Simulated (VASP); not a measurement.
## AlGa3P4: single point with PBE

Crystal: AlGa3P4.

```
Al Ga P
1.0
     3.89556    0.00000    0.00000
     0.00000    3.89556    0.00000
     0.00000    0.00000   11.00713
Al Ga P
1 3 4
Cartesian
  1.9478 1.9478 5.5036
  0.0000 0.0000 8.2556
  1.9478 1.9478 0.0000
  0.0000 0.0000 2.7515
  1.9478 0.0000 9.6318
  0.0000 1.9478 1.3753
  1.9478 0.0000 4.1338
  0.0000 1.9478 6.8733
```

| Item | Value |
| --- | --- |
| Program | VASP 6.6.1 |
| Task | single point |
| Functional | PBE |
| Potentials or basis | VASP PAW PBE potentials, release 64 (Al, Ga_d, P) |
| Cutoff | 520 eV |
| k mesh | 4 × 4 × 2 |
| Occupations | gaussian, width 0.1 eV |
| Spin | no spin polarisation |

The pressure is 0.1 GPa and the largest force is 0.018 eV/Å. The band gap on the k mesh is 1.61 eV (least direct gap 1.68 eV).

Forces in eV/Å, atoms in the order of the input:
```
Al   0.000  0.000  0.000
Ga   0.000  0.000  0.004
Ga   0.000  0.000  0.000
Ga   0.000  0.000 -0.004
P    0.000  0.000  0.001
P    0.000  0.000 -0.001
P    0.000  0.000  0.018
P    0.000  0.000 -0.018
```

Stress tensor (GPa, compression positive):
```
 0.35  0.00  0.00
 0.00  0.35  0.00
 0.00  0.00 -0.47
```

Levels at points of the mesh, in eV from the valence-band top:
| k point | band 27 | band 28 | band 29 | band 30 | band 31 | band 32 | band 33 | band 34 | band 35 | band 36 |
| --- | --- | --- | --- | --- | --- | --- | --- | --- | --- | --- |
| (0.00, 0.00, 0.00) | -1.47 | -1.47 | -0.02 | 0.00 | 0.00 | 1.68 | 1.73 | 2.05 | 2.27 | 2.59 |
| (0.50, 0.00, 0.00) | -1.06 | -1.02 | -1.00 | -0.97 | -0.97 | 1.61 | 2.04 | 3.21 | 3.37 | 4.62 |
| (0.50, 0.50, 0.00) | -3.15 | -2.45 | -2.45 | -2.45 | -2.44 | 1.67 | 1.67 | 1.74 | 2.22 | 4.60 |
| (0.00, 0.00, 0.50) | -1.27 | -0.67 | -0.67 | -0.49 | -0.49 | 1.65 | 1.85 | 2.55 | 2.56 | 2.92 |
| (0.50, 0.00, 0.50) | -1.95 | -1.12 | -1.03 | -1.01 | -1.01 | 2.56 | 2.64 | 2.67 | 3.23 | 4.52 |
| (0.50, 0.50, 0.50) | -2.88 | -2.87 | -2.87 | -2.81 | -2.81 | 2.60 | 2.60 | 2.73 | 2.91 | 2.91 |

Run time: 59 s on 1 thread of AMD EPYC 9R45 96-Core Processor (Zen 5), on a shared host, peak memory 0.26 GiB.

A k mesh can miss the band edges.
